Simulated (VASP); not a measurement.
The system is MnCoSnH.

```
CELL_PARAMETERS angstrom
3.78123 0.00000 0.00000
0.00000 3.78123 0.00000
0.00000 0.00000 7.23955
ATOMIC_POSITIONS crystal
Mn 0.25000 0.25000 0.67090
Mn 0.75000 0.75000 0.32910
H 0.25000 0.75000 0.50000
H 0.75000 0.25000 0.50000
Sn 0.25000 0.25000 0.16430
Sn 0.75000 0.75000 0.83570
Co 0.75000 0.25000 0.00000
Co 0.25000 0.75000 0.00000
```

Base run:

- Program: VASP 6.6.1
- Functional: PBE
- Potentials or basis: VASP PAW PBE potentials, release 64 (Mn_pv, H, Sn_d, Co)
- Cutoff: 520 eV
- k mesh: 5 × 5 × 3
- Occupations: fermi-dirac, width 0.0171 eV
- Spin: no spin polarisation

Its results: band gap on the k mesh zero (bands 37 and 38 overlap by 0.21 eV); pressure 13.9 GPa; largest force 7.868 eV/Å.

Problem. The run is repeated on the same cell with these changes: occupations from fermi-dirac, width 0.0171 eV to gaussian, width 0.025 eV; dispersion from none to D3(BJ). What comes out?

Solution. Band gap on the k mesh zero (bands 37 and 38 overlap by 0.21 eV); pressure 9.3 GPa; largest force 7.880 eV/Å.

Caveats: the cell stands under pressure; spin-orbit coupling is left out, which moves the levels of the heavy elements; the run has no spin polarisation; forces of over 1 eV/Å act on the atoms, so gaps and moduli don't describe the material at rest; three body term missing (at least some runs).

Wall-clock times with 8 atoms in the input: PBE single point, 76 s; PBE+D3(BJ) single point, 80 s. They ran on one MPI rank of Intel Xeon Platinum 8375C (Ice Lake). Launch command: `mpirun -np 1 vasp_std > vasp.out`. Each time covers all that its run computed. The hosts were shared with other jobs.
